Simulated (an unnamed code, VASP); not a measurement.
## TiO2 in VASP and in the unnamed code

```
Ti O
1.0
     0.00000    2.39683    2.39683
     2.39683    0.00000    2.39683
     2.39683    2.39683    0.00000
Ti O
1 2
Direct
  0.00000 0.00000 0.00000
  0.25000 0.25000 0.25000
  0.75000 0.75000 0.75000
```

Alike in both runs: task single point; functional PBE-based screened hybrid with a share of 0.5 of exact exchange and HFSCREEN = 0.2078; k mesh 4 × 4 × 4; no spin polarisation.

|  | VASP | unnamed code |
| --- | --- | --- |
| version | VASP 6.6.1 | unnamed code |
| potentials or method | VASP PAW PBE potentials, release 64 (Ti_sv, O_h) | plane waves |
| plane-wave cutoff (eV) | 1000 | 420 |
| occupations | gaussian, width 0.01 eV | fixed |
| valence electrons in the cell | 24 | 24 |

|  | VASP | unnamed code | unnamed code less VASP |
| --- | --- | --- | --- |
| gap on the k mesh at the Fermi level (eV) | 4.31 | 4.34 | +0.034 |

VASP's potentials were made for PBE, not for PBE-based screened hybrid. The unnamed code's warnings: stress exchange threshold loose, stress scf threshold loose.

The k mesh is coarse, so the values compare programs but aren't converged.

Time and hardware:

- unnamed code: 6.6 s of wall time on 4 threads of an Arm Neoverse N1, started by `dft run input.yaml --threads 4 --pin off --max-ram 3686MiB --backend cpu --events-out ev --progress --plain --runs-dir out`.

Each time is that of a single run on a shared host, so it is rough. A run may also have computed things that aren't shown. The unnamed code was a development build. These times show the scale of the cost.
